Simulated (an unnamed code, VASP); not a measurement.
Cu: VASP beside the unnamed code

```
Cu
1.0
     0.00000    1.69260    1.82623
     1.69260    0.00000    1.82623
     1.69260    1.69260    0.00000
Cu
1
Direct
  0.00000 0.00000 0.00000
```

Change from the starting cell: strain -0.050 along x and y, +0.025 along z, atoms carried along.

Alike in both runs: task single point; functional PBEsol; k mesh 28 × 28 × 28; occupations gaussian, width 0.15 eV; no spin polarisation.

|  | VASP | unnamed code |
| --- | --- | --- |
| version | VASP 6.6.1 | unnamed code |
| potentials or method | VASP PAW PBE potentials, release 64 (Cu_sv_GW) | scalar-relativistic, plane waves, PAW |
| plane-wave cutoff (eV) | 820 | 420 |
| valence electrons in the cell | 19 | 19 |

```csv
,VASP,unnamed code,unnamed code less VASP
gap on the k mesh at the Fermi level (eV),none,none,-
pressure (GPa),15.0,16.3,+1.25
"traceless stress, the component that is largest in VASP (GPa)",-5.45,-5.41,+0.042
```

VASP's potentials were made for PBE, not for PBEsol. A gap of «none» marks a metal or a gap that the smearing closes.

Run times:

- unnamed code: 17 s of wall time on 2 threads of an Intel Xeon Platinum 8259CL (Skylake/Cascade Lake), started by `dft run input.yaml --threads 2 --pin off --max-ram 5120MiB --backend cpu --events-out ev --progress --plain --runs-dir out`.

Each time is that of a single run on a host shared with other jobs, which can slow it. A time includes anything else that the run computed. The unnamed code was a development build. These times show the scale of the cost.
